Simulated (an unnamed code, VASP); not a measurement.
**One calculation of Rb, two programs**

```xyz
2
Lattice="-2.3082 2.3082 9.0002 2.3082 -2.3082 9.0002 2.3082 2.3082 -9.0002" Properties=species:S:1:pos:R:3 pbc="T T T"
Rb    2.3082    0.0000    4.5001
Rb    0.0000    0.0000    9.0002
```

Alike in both runs: task single point; functional PBE; k mesh 12 × 12 × 12; occupations gaussian, width 0.1 eV; no spin polarisation.

|  | VASP | unnamed code |
| --- | --- | --- |
| version | VASP 6.6.1 | unnamed code |
| potentials or method | VASP PAW PBE potentials, release 64 (Rb_sv) | scalar-relativistic, plane waves, PAW |
| plane-wave cutoff (eV) | 520 | 420 |
| valence electrons in the cell | 18 | 18 |

```csv
,VASP,unnamed code,unnamed code less VASP
gap on the k mesh at the Fermi level (eV),none,none,-
pressure (GPa),0.0,0.0,0.00
"traceless stress, the component that is largest in VASP (GPa)",-0.21,-0.21,0.000
```

A gap of «none» marks a metal or a gap that the smearing closes.

How long it took:

|  | VASP | unnamed code |
| --- | --- | --- |
| wall time | not given | 16 s |
| run on | 1 core | 1 thread |
| processor | Intel Xeon 6975P-C (Granite Rapids) | not recorded |
| launch command | `mpirun -np 1 vasp_std > vasp.out` | `dft run input.yaml --threads 1 --pin off --max-ram 1331MiB --backend cpu --events-out ev --progress --plain --runs-dir out` |

Each time is that of a single run on a host shared with other jobs, which can slow it. A time includes anything else that the run computed. The unnamed code was a development build. These times show the scale of the cost.
